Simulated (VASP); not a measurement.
The system is InGaSe.

```
CELL_PARAMETERS angstrom
3.92553 0.00000 0.00000
0.00000 3.92553 0.00000
0.00000 0.00000 5.35680
ATOMIC_POSITIONS crystal
In 0.00000 0.00000 0.00000
Ga 0.50000 0.50000 0.50000
Se 0.00000 0.00000 0.50000
```

The cell was generated, and may not be a known phase.

- Program: VASP 6.6.1
- Task: relaxation of cell and atoms
- Functional: PBE
- Potentials or basis: VASP PAW PBE potentials, release 64 (In_d, Ga_d, Se)
- Cutoff: 500 eV
- k mesh: 4 × 4 × 3
- Occupations: gaussian, width 0.15 eV
- Spin: no spin polarisation

At the start: pressure 4.6 GPa; volume 27.52 Å³/atom.

Task: How do energy, volume and symmetry change on relaxing?

Result: Over 10 steps the energy falls by 200.6 meV/atom and the volume is 31.22 Å³/atom (+13.5 %); space group P4/mmm (No. 123, to 0.1 Å) before and after.

Step by step:
```tsv
step	energy change (eV)	largest force (eV/Å)	pressure (GPa)	volume (Å³)
1	0.0000	0.0000	4.62	82.55
2	-0.3594	0.0000	0.57	92.25
3	-0.4385	0.0000	-1.32	98.99
4	-0.4401	0.0000	-1.68	100.52
5	-0.5533	0.0000	-1.44	97.92
6	-0.5296	0.0000	1.33	92.49
7	-0.5961	0.0000	-0.74	95.87
8	-0.5976	0.0000	-0.46	95.37
9	-0.5976	0.0000	-0.52	95.48
10	-0.6017	0.0000	-0.06	93.67
```

Final structure:
```
In Ga Se
1.0
     3.78391    0.00000    0.00000
     0.00000    3.78391    0.00000
     0.00000    0.00000    6.54239
In Ga Se
1 1 1
Direct
  0.00000 0.00000 0.00000
  0.50000 0.50000 0.50000
  0.00000 0.00000 0.50000
```

Caveat: the k points lie up to 0.42 Å⁻¹ apart in the final cell, too coarse for converged energies and pressures of a metal; a cell axis changed by over 15 % at a fixed basis, so the end point is rough.

The PBE cell relaxation behind this (3 atoms in its input) took 2.8 min of wall time on one MPI rank of Intel Xeon (Emerald Rapids). Launch command: `mpirun -np 1 vasp_std > vasp.out`. The host was shared with other jobs, which can slow a run.
